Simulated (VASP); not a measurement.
Here is a VASP 6.6.1 calculation.

POSCAR

```
LaAgS2
1.0
    4.1300217139      0.0000000000      0.0000000000
    0.0000000000      4.1300217139      0.0000000000
    0.0000000000      0.0000000000      5.3011128257
Ag S La
1 2 1
Direct
    0.0000000000      0.0000000000      0.0000000000
    0.0000000000      0.0000000000      0.5000000000
    0.5000000000      0.5000000000      0.0000000000
    0.5000000000      0.5000000000      0.5000000000
```

The input INCAR.step1:

```
ALGO     = Normal         # electronic algorithm
EDIFF    = 1E-5           # SCF threshold, eV
ENCUT    = 520            # plane-wave cutoff, eV
GGA      = PE             # functional
ISIF     = 2              # what is computed and relaxed
ISMEAR   = -1             # smearing method
KPAR     = 4            
LASPH    = T              # aspherical terms in the spheres
LREAL    = F              # projectors in reciprocal space
LWAVE    = T              # write WAVECAR
NBANDS   = 25             # bands
NELM     = 80             # most SCF steps
PREC     = Accurate       # precision mode
SIGMA    = 0.02           # smearing width, eV
```

The input INCAR.step2:

```
ALGO     = Normal         # electronic algorithm
EDIFF    = 1E-6           # SCF threshold, eV
ENCUT    = 520            # plane-wave cutoff, eV
GGA      = PE             # functional
HFSCREEN = 0.2079         # screening, 1/A
ISIF     = 2              # what is computed and relaxed
ISMEAR   = -1             # smearing method
ISTART   = 1            
KPAR     = 4            
LASPH    = T              # aspherical terms in the spheres
LCHARG   = T              # write CHGCAR
LHFCALC  = T              # exact exchange
LREAL    = F              # projectors in reciprocal space
LVHAR    = T            
LWAVE    = F              # write WAVECAR
NBANDS   = 25             # bands
NELM     = 80             # most SCF steps
PREC     = Accurate       # precision mode
PRECFOCK = Normal       
SIGMA    = 0.02           # smearing width, eV
```

Contents of KPOINTS:

```
k-points
0
Gamma
  4 4 4
```

Potentials or basis: VASP PAW PBE potentials, release 64 (Ag, S, La).

Run with:

```bash
$ cat potpaw_PBE.64/Ag/POTCAR potpaw_PBE.64/S/POTCAR potpaw_PBE.64/La/POTCAR > POTCAR
$ cp INCAR.step1 INCAR
$ mpirun -np 4 vasp_std > vasp.out
$ cp INCAR.step2 INCAR
$ mpirun -np 4 vasp_std > vasp.out
```

(1) Predict the pressure.

(2) What does it give for the band gap on the k mesh?

Results:

(1) 6.0 GPa.

(2) 0.18 eV (least direct gap 1.72 eV).

Caveat: the cell differs from its parent crystal (uniaxial z strain -5.4%); the stress differs along the axes, from 2 to 13 GPa; the PAW data sets were made with another functional, which shifts forces and pressure a little; spin-orbit coupling is left out, which moves the levels of the heavy elements.

The HSE06 single point behind this (4 atoms in its input) took 18 min of wall time on 4 MPI ranks of Intel Xeon Platinum 8259CL (Skylake/Cascade Lake). The host was shared, so the time is rough.
